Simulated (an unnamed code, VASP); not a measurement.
**One calculation of Si, two programs**

File INCAR:

```
SYSTEM = Si
ALGO = Normal
DIPOL = 0.5 0.5 0.500
EDIFF = 1E-6
ENCUT = 520
GGA = CA
IDIPOL = 3
ISIF = 2
ISMEAR = 0
LASPH = .TRUE.
LCHARG = .FALSE.
LDIPOL = .TRUE.
LREAL = .FALSE.
LWAVE = .FALSE.
NBANDS = 11
NELM = 60
PREC = Accurate
SIGMA = 0.1
```

The input KPOINTS:

```
k-points
0
G
  15 15 1
  0 0 0
```

The input POSCAR:

```
Si
1.0
    3.8920000000      0.0000000000      0.0000000000
   -1.9460000000      3.3705708715      0.0000000000
    0.0000000000      0.0000000000     28.0000000000
Si
2
Direct
    0.3333333333      0.6666666667      0.5127500000
    0.6666666667      0.3333333333      0.4872500000
```

Input for the unnamed code:

```yaml
crystal:
  lattice:
    - [3.892, 0.0, 0.0]
    - [-1.946, 3.3705708715, 0.0]
    - [0.0, 0.0, 28.0]
  atoms:
    - { symbol: Si, position: [0.3333333333, 0.6666666667, 0.51275] }
    - { symbol: Si, position: [0.6666666667, 0.3333333333, 0.48725] }
  periodic: [true, true, false]
basis:
  ecutwfc: 420
kpoints:
  mp_grid: { grid: [15, 15, 1] }
hamiltonian:
  xc: lda
  pseudopotentials: { kind: paw, paw: { folder: soft_1 } }
scf:
  occupations: { method: gaussian, width: 0.1 }
output:
  forces: true
  stress: true
  eigenvalues: true
```

Alike in both runs: task single point; functional LDA; k mesh 15 × 15 × 1; occupations gaussian, width 0.1 eV; no spin polarisation.

```csv
,VASP,unnamed code
version,VASP 6.6.1,unnamed code
potentials or method,"VASP PAW LDA potentials, release 64 (Si)","scalar-relativistic, plane waves, PAW"
plane-wave cutoff (eV),520,420
valence electrons in the cell,8,8
```

|  | VASP | unnamed code | unnamed code less VASP |
| --- | --- | --- | --- |
| gap on the k mesh at the Fermi level (eV) | none | none | - |
| rms of the force components (eV/Å) | 0.577 | 0.574 | -0.0028 |

The unnamed code warns that its potentials were made for another functional, while VASP's fit it. LDA's correlation is that of Perdew and Zunger in VASP and of Perdew and Wang (1992) in the unnamed code. Atom by atom the forces differ by 0.003 eV/Å (rms over components). A gap of «none» marks a metal or a gap that the smearing closes.

Run times:

- unnamed code: 5.5 s of wall time on 1 thread of an Arm Neoverse V1, started by `dft run input.yaml --threads 1 --pin off --max-ram 3072MiB --backend cpu --events-out ev --progress --plain --runs-dir out`.

Each run was timed once on a host shared with other jobs, which can slow it. A run may also have computed things that aren't shown. The unnamed code was a development build.
